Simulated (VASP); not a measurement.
# La (P6_3/mmc) in VASP: notebook

La is run at these levels: PBE; tasks: single point.

All numbers are computed with VASP 6.6.1; they aren't measurements. Logs are shortened: lines on timing, memory, paths and dates and some standing lists are left out, and cuts for length are marked.

### 1 The cell of the first run

Symmetry: P6_3/mmc, No. 194, hexagonal system. Conventional cell: a = 3.027 Å, b = 3.027 Å, c = 9.758 Å, α = 90.00°, β = 90.00°, γ = 120.00°. La (site symmetry -3m) has 12 La at 3.00 to 3.03 Å within 4.0 Å. Within 4.0 Å of La (site symmetry -6m2) lie 12 La at 3.00 to 3.03 Å.

### 2 Single point, PBE

The input, INCAR:

```
PREC     = Accurate       # precision mode
ENCUT    = 520            # plane-wave cutoff, eV
EDIFF    = 1E-7           # SCF threshold, eV
ISMEAR   = -1             # smearing method
SIGMA    = 0.08           # smearing width, eV
LREAL    = False          # projectors in reciprocal space
LASPH    = True           # aspherical terms in the spheres
NELM     = 80             # most SCF steps
ALGO     = Normal         # electronic algorithm
ISIF     = 2              # what is computed and relaxed
LWAVE    = False          # write WAVECAR
LCHARG   = False          # write CHGCAR
GGA      = PE             # functional
NBANDS   = 30             # bands
```

The input, KPOINTS:

```
regular mesh
0
Gamma
  9 9 3
```

The input, POSCAR:

```
La
1.0
    3.0267752885      0.0000000000      0.0000000000
   -1.5133876442      2.6212642914      0.0000000000
    0.0000000000      0.0000000000      9.7584273259
La
4
Direct
    0.0000000000      0.0000000000      0.0000000000
    0.0000000000      0.0000000000      0.5000000000
    0.3333333333      0.6666666667      0.2500000000
    0.6666666667      0.3333333333      0.7500000000
```

Potentials or basis: VASP PAW PBE potentials, release 64 (La).

The run is started by

```
cat potpaw_PBE.64/La/POTCAR > POTCAR
mpirun -np 1 vasp_std > vasp.out
```

OUTCAR:

```text
PREC = Accurate
   ENCUT = 520
   EDIFF = 1E-7
   ISMEAR = -1
   LREAL = False
   LASPH = True
   NELM = 80
   ISIF = 2
   GGA = PE

 ion  position               nearest neighbor table
   1  0.000  0.000  0.000-   3 3.00   4 3.00   3 3.00   4 3.00   4 3.00   3 3.00
   2  0.000  0.000  0.500-   3 3.00   4 3.00   3 3.00   4 3.00   4 3.00   3 3.00
   3  0.333  0.667  0.250-   1 3.00   2 3.00   1 3.00   2 3.00   1 3.00   2 3.00
   4  0.667  0.333  0.750-   1 3.00   2 3.00   1 3.00   2 3.00   1 3.00   2 3.00

  LATTYP: Found a hexagonal cell.
 ALAT       =     3.0267752885
 C/A-ratio  =     3.2240342925

  Lattice vectors:

 A1 = (   3.0267752885,   0.0000000000,   0.0000000000)
 A2 = (  -1.5133876442,   2.6212642914,   0.0000000000)
 A3 = (   0.0000000000,   0.0000000000,   9.7584273259)

Analysis of symmetry for initial positions (statically):
=====================================================================
 Subroutine PRICEL returns:
 Original cell was already a primitive cell.

 Routine SETGRP: Setting up the symmetry group for a
 hexagonal supercell.

 Subroutine GETGRP returns: Found 24 space group operations
 (whereof 12 operations were pure point group operations)
 out of a pool of 24 trial point group operations.

The static configuration has the point symmetry D_3d.
 The point group associated with its full space group is D_6h.

Analysis of symmetry for dynamics (positions and initial velocities):
=====================================================================
 Subroutine PRICEL returns:
 Original cell was already a primitive cell.

 Routine SETGRP: Setting up the symmetry group for a
 hexagonal supercell.

 Subroutine GETGRP returns: Found 24 space group operations
 (whereof 12 operations were pure point group operations)
 out of a pool of 24 trial point group operations.

The dynamic configuration has the point symmetry D_3d.
 The point group associated with its full space group is D_6h.

 Subroutine INISYM returns: Found 24 space group operations
 (whereof 12 operations are pure point group operations),
 and found     1 'primitive' translations

----------------------------------------------------------------------------------------

                                     Primitive cell

  volume of cell :      77.4231

  direct lattice vectors                    reciprocal lattice vectors
     3.026775289  0.000000000  0.000000000     0.330384619  0.190747649  0.000000000
    -1.513387644  2.621264291  0.000000000     0.000000000  0.381495297  0.000000000
     0.000000000  0.000000000  9.758427326     0.000000000  0.000000000  0.102475529

  length of vectors
     3.026775289  3.026775288  9.758427326     0.381495297  0.381495297  0.102475529

  position of ions in fractional coordinates (direct lattice)
     0.000000000  0.000000000  0.000000000
     0.000000000  0.000000000  0.500000000
     0.333333333  0.666666667  0.250000000
     0.666666667  0.333333333  0.750000000

  ion indices of the primitive-cell ions
   primitive index   ion index
                 1           1
                 2           2
                 3           3
                 4           4

----------------------------------------------------------------------------------------

 KPOINTS: regular mesh

Automatic generation of k-mesh.
 Grid dimensions read from file:
 generate k-points for:    9    9    3

 Generating k-lattice:

  Cartesian coordinates                     Fractional coordinates (reciprocal lattice)
     0.036709402  0.021194183  0.000000000     0.111111111  0.000000000  0.000000000
     0.000000000  0.042388366  0.000000000     0.000000000  0.111111111  0.000000000
     0.000000000  0.000000000  0.034158510     0.000000000  0.000000000  0.333333333

  Length of vectors
     0.042388366  0.042388366  0.034158510

  Shift w.r.t. Gamma in fractional coordinates (k-lattice)
     0.000000000  0.000000000  0.000000000

 Subroutine IBZKPT returns following result:
 ===========================================

 Found     24 irreducible k-points:

 Following reciprocal coordinates:
            Coordinates               Weight
  0.000000  0.000000  0.000000      1.000000
  0.111111 -0.000000  0.000000      6.000000
  0.222222 -0.000000  0.000000      6.000000
  0.333333 -0.000000  0.000000      6.000000
  0.444444 -0.000000  0.000000      6.000000
  0.111111  0.111111  0.000000      6.000000
[... 16 lines left out ...]
  0.333333  0.222222  0.333333     24.000000
  0.333333  0.333333  0.333333      4.000000
   k-points           NKPTS =     24   k-points in BZ     NKDIM =     24   number of bands    NBANDS=     30
   number of dos      NEDOS =    301   number of ions     NIONS =      4
   total plane-waves  NPLWV =  46080
   dimension x,y,z NGX =    24 NGY =   24 NGZ =   80
   dimension x,y,z NGXF=    48 NGYF=   48 NGZF=  160
   ions per type =               4
   NGX,Y,Z   is equivalent  to a cutoff of  13.18, 13.18, 13.63 a.u.
   NGXF,Y,Z  is equivalent  to a cutoff of  26.36, 26.36, 27.26 a.u.
 SYSTEM =  unknown system
   PREC   = accura    normal or accurate (medium, high low for compatibility)
   ISTART =      0    job   : 0-new  1-cont  2-samecut
   ICHARG =      2    charge: 1-file 2-atom 10-const
   ISPIN  =      1    spin polarized calculation?
   LNONCOLLINEAR =      F non collinear calculations
   LSORBIT =      F    spin-orbit coupling
   LASPH  =      T    aspherical Exc in radial PAW
   ENCUT  =  520.0 eV  38.22 Ry    6.18 a.u.   5.63  5.63 18.14*2*pi/ulx,y,z
   NELM   =     80;   NELMIN=  2; NELMDL= -5     # of ELM steps
   EDIFF  = 0.1E-06   stopping-criterion for ELM
   LREAL  =      F    real-space projection
   EDIFFG = 0.1E-05   stopping-criterion for IOM
   NSW    =      0    number of steps for IOM
   IBRION =     -1    ionic relax: 0-MD 1-quasi-New 2-CG
   NFREE  =      0    steps in history (QN), initial steepest desc. (CG)
   ISIF   =      2    stress and relaxation
   ISYM   =      2    0-nonsym 1-usesym 2-fastsym
   POTIM  = 0.5000    time-step for ionic-motion
   TEBEG  =    0.0;   TEEND  =   0.0 temperature during run
   PSTRESS=    0.0 pullay stress
   NELECT =      44.0000    total number of electrons
   NUPDOWN=      -1.0000    fix difference up-down
   EMIN   =  10.00;   EMAX   =-10.00  energy-range for DOS
   EFERMI =   0.00;   METHOD = LEGACY
   ISMEAR =    -1;   SIGMA  =   0.08  broadening in eV -4-tet -1-fermi 0-gaus
   EFERMI_NEDOS =   21; number of points for ismear=-14 and -15
   IALGO  =     38    algorithm
   IMIX   =      4    mixing-type and parameters
     AMIX     =   0.40;   BMIX     =  1.00
     AMIX_MAG =   1.60;   BMIX_MAG =  1.00
  volume/ion in A,a.u.               =      19.36       130.62
  Fermi-wavevector in a.u.,A,eV,Ry     =   1.356028  2.562522 25.018570  1.838813
  Thomas-Fermi vector in A             =   2.483066
   LORBIT       =      0    0 simple, 1 ext, 2 COOP (PROOUT), +10 PAW based schemes
   GGA     = PE    functional components
   LHFCALC =     F    Hartree Fock is set to
   AEXX    =    0.0000 exact exchange contribution
   IVDW    =     0    specifies the selected vdW correction
   LEPSILON=     F    determine dielectric tensor
   LRPA    =     F    only Hartree local field effects (RPA)
 non-spin polarized calculation
  energy-cutoff  :      520.00
  volume of cell :       77.42
 maximum number of plane-waves:      2125
 NGX is ok and might be reduce to    24

 number of electron      43.9999999 magnetization

 Free energy of the ion-electron system (eV)
  ---------------------------------------------------
  ext. energy  EPLUGINS =         0.00000000
  ---------------------------------------------------
  free energy    TOTEN  =       -13.48477236 eV

  energy without entropy =      -13.41081353  energy(sigma->0) =      -13.44779294

 E-fermi :  16.3442     XC(G=0): -12.5656

 val. band max:       16.2833025646   @ k =   0.2222   0.2222   0.3333
 cond. band min:      16.3550003334   @ k =   0.2222   0.1111   0.0000
 fundamental gap:      0.0716977689
 Fermi energy:        16.3442458686

 k-point     1 :       0.0000    0.0000    0.0000
  band No.  band energies     occupation
      1     -17.3911      2.00000
      2     -16.5747      2.00000
      3     -16.5650      2.00000
      4     -15.5105      2.00000
      5      -3.5672      2.00000
      6      -0.4698      2.00000
[... 22 lines left out ...]
     29      18.0385      0.00000
     30      18.3806      0.00000

 k-point     2 :       0.1111   -0.0000    0.0000
  band No.  band energies     occupation
      1     -17.2409      2.00000
      2     -16.4473      2.00000
      3     -16.4378      2.00000
      4     -15.4234      2.00000
      5      -3.3743      2.00000
      6      -0.5171      2.00000
[... 22 lines left out ...]
     29      18.2477      0.00000
     30      18.4090      0.00000

 k-point     3 :       0.2222   -0.0000    0.0000
  band No.  band energies     occupation
      1     -16.8207      2.00000
      2     -16.1029      2.00000
      3     -16.0937      2.00000
      4     -15.2078      2.00000
      5      -2.8243      2.00000
      6      -1.0814      2.00000
[... 22 lines left out ...]
     29      18.4420      0.00000
     30      18.4906      0.00000

 k-point     4 :       0.3333   -0.0000    0.0000
  band No.  band energies     occupation
      1     -16.2350      2.00000
      2     -15.6653      2.00000
      3     -15.6551      2.00000
      4     -14.9980      2.00000
      5      -2.3941      2.00000
      6      -2.3845      2.00000
[... 616 lines left out ...]
     29      18.4390      0.00000
     30      18.6709      0.00000

 k-point    23 :       0.3333    0.2222    0.3333
  band No.  band energies     occupation
      1     -15.4227      2.00000
      2     -15.3300      2.00000
      3     -15.0778      2.00000
      4     -14.9868      2.00000
      5      -2.6737      2.00000
      6      -2.5552      2.00000
[... 22 lines left out ...]
     29      18.5964      0.00000
     30      18.8839      0.00000

 k-point    24 :       0.3333    0.3333    0.3333
  band No.  band energies     occupation
      1     -15.1232      2.00000
      2     -15.1232      2.00000
      3     -15.1221      2.00000
      4     -15.1120      2.00000
      5      -2.2773      2.00000
      6      -2.2773      2.00000
[... 22 lines left out ...]
     29      18.5849      0.00000
     30      18.5851      0.00000

------------------------ aborting loop because EDIFF is reached ----------------------------------------

  FORCE on cell =-STRESS in cart. coord.  units (eV):
  Direction    XX          YY          ZZ          XY          YZ          ZX
  --------------------------------------------------------------------------------------
  -------------------------------------------------------------------------------------
  Total       22.8400698     22.8400698     22.8170221      0.0000000      0.0000000      0.0000000
  in kB      472.6473061    472.6473061    472.1703614      0.0000000      0.0000000      0.0000000
  external PRESSURE =     472.4883245 kB  Pullay stress =       0.0000000 kB

 VOLUME and BASIS-vectors are now :
 -----------------------------------------------------------------------------
  energy-cutoff  :      520.00
  volume of cell :       77.42
      direct lattice vectors                 reciprocal lattice vectors
     3.026775289  0.000000000  0.000000000     0.330384619  0.190747649  0.000000000
    -1.513387644  2.621264291  0.000000000     0.000000000  0.381495297  0.000000000
     0.000000000  0.000000000  9.758427326     0.000000000  0.000000000  0.102475529

 POSITION                                       TOTAL-FORCE (eV/Angst)
 -----------------------------------------------------------------------------------
      0.00000      0.00000      0.00000        -0.000000      0.000000      0.000000
      0.00000      0.00000      4.87921        -0.000000      0.000000      0.000000
     -0.00000      1.74751      2.43961        -0.000000     -0.000000     -0.000000
      1.51339      0.87375      7.31882         0.000000      0.000000      0.000000
 -----------------------------------------------------------------------------------
    total drift:                               -0.000000      0.000000      0.000000

  FREE ENERGIE OF THE ION-ELECTRON SYSTEM (eV)
  ---------------------------------------------------
  free  energy   TOTEN  =       -13.4847723630 eV

  energy  without entropy=      -13.4108135265  energy(sigma->0) =      -13.44779294
```

Wall time 47 s (1 thread of Intel Xeon 6975P-C (Granite Rapids), shared host); peak memory 0.22 GiB.

Results:

```yaml
Free_energy: -13.4848 eV
Pressure: 47.2 GPa
Band_gap_on_the_k_mesh: zero (bands 22 and 23 overlap by 1.98 eV)
```

Levels at points of the mesh, in eV from the Fermi level:
```tsv
k point	band 18	band 19	band 20	band 21	band 22	band 23	band 24	band 25	band 26	band 27
(0.00, 0.00, 0.00)	-1.56	-1.24	-0.35	0.83	0.84	1.10	1.10	1.11	1.33	1.33
```

Caveat: the cell stands under pressure; spin-orbit coupling is left out, which moves the levels of the heavy elements.

### 3 Single point, PBE (19.36 Å³/atom)

The input, INCAR:

```
SYSTEM = La
PREC = Accurate
ENCUT = 520
EDIFF = 1E-6
ISMEAR = -1
SIGMA = 0.08
LREAL = .False.
LASPH = .True.
NELM = 100
ALGO = Normal
ISIF = 2
LWAVE = .False.
LCHARG = .False.
GGA = PE
NBANDS = 30
```

The input, KPOINTS:

```
Automatic mesh
0
Gamma
  9 9 3
  0 0 0
```

POSCAR is that of step 2.

Potentials or basis: VASP PAW PBE potentials, release 64 (La).

The run is started by

```
cat potpaw_PBE.64/La/POTCAR > POTCAR
mpirun -np 1 vasp_std > vasp.out
```

Run time: 40 s. Hardware: 1 thread of Intel Xeon 6975P-C (Granite Rapids), shared host; peak memory 0.22 GiB.

The run converged. Its results:

```yaml
Free_energy: -13.4848 eV
Pressure: 47.3 GPa
Band_gap_on_the_k_mesh: zero (bands 22 and 23 overlap by 1.98 eV)
```

Levels at points of the mesh, in eV from the Fermi level:
```csv
k point,band 20,band 21,band 22,band 23,band 24,band 25
"(0.00, 0.00, 0.00)",-0.35,0.83,0.84,1.10,1.10,1.11
```

Caveat: the cell stands under pressure; spin-orbit coupling is left out, which moves the levels of the heavy elements.

### 4 Single point, PBE

This run uses another cell than the first one, of 25.31 Å³/atom.

The input, INCAR:

```
SYSTEM = La
PREC     = Accurate       ! precision mode
ENCUT    = 520            ! plane-wave cutoff, eV
EDIFF    = 1E-6           ! SCF threshold, eV
ISMEAR   = -1             ! smearing method
SIGMA    = 0.08           ! smearing width, eV
LREAL    = .FALSE.        ! projectors in reciprocal space
LASPH    = .TRUE.         ! aspherical terms in the spheres
NELM     = 60             ! most SCF steps
ALGO     = Normal         ! electronic algorithm
ISIF     = 2              ! what is computed and relaxed
LWAVE    = .FALSE.        ! write WAVECAR
LCHARG   = .FALSE.        ! write CHGCAR
GGA      = PE             ! functional
NBANDS   = 30             ! bands
```

The input, KPOINTS:

```
regular mesh
0
G
  9 9 3
  0 0 0
```

The input, POSCAR:

```
La
1.0
    3.3065919184      0.0000000000      0.0000000000
   -1.6532959592      2.8635926013      0.0000000000
    0.0000000000      0.0000000000     10.6926305277
La
4
Direct
    0.0000000000      0.0000000000      0.0000000000
    0.0000000000      0.0000000000      0.5000000000
    0.3333333333      0.6666666667      0.2500000000
    0.6666666667      0.3333333333      0.7500000000
```

The run is started by

```
cat potpaw_PBE.64/La/POTCAR > POTCAR
mpirun -np 1 vasp_std > vasp.out
```

It took 57 s on 1 thread of Intel Xeon 6975P-C (Granite Rapids), shared host; peak memory 0.26 GiB.

The run converged. Its results:

* Free energy: -17.6878 eV
* Pressure: 16.4 GPa
* Band gap on the k mesh: zero (bands 22 and 23 overlap by 1.50 eV)

Stress tensor (GPa, compression positive):
```
16.46  0.00  0.00
 0.00 16.46  0.00
 0.00  0.00 16.21
```

Levels at points of the mesh, in eV from the Fermi level:
```tsv
k point	band 20	band 21	band 22	band 23	band 24	band 25
(0.00, 0.00, 0.00)	-1.38	1.02	1.25	1.26	1.27	1.28
```

Caveat: the cell stands under pressure; spin-orbit coupling is left out, which moves the levels of the heavy elements.

(Part 1 of 2 ends here.)

The gap in the log of VASP goes by the Fermi energy; the results here count the filled bands.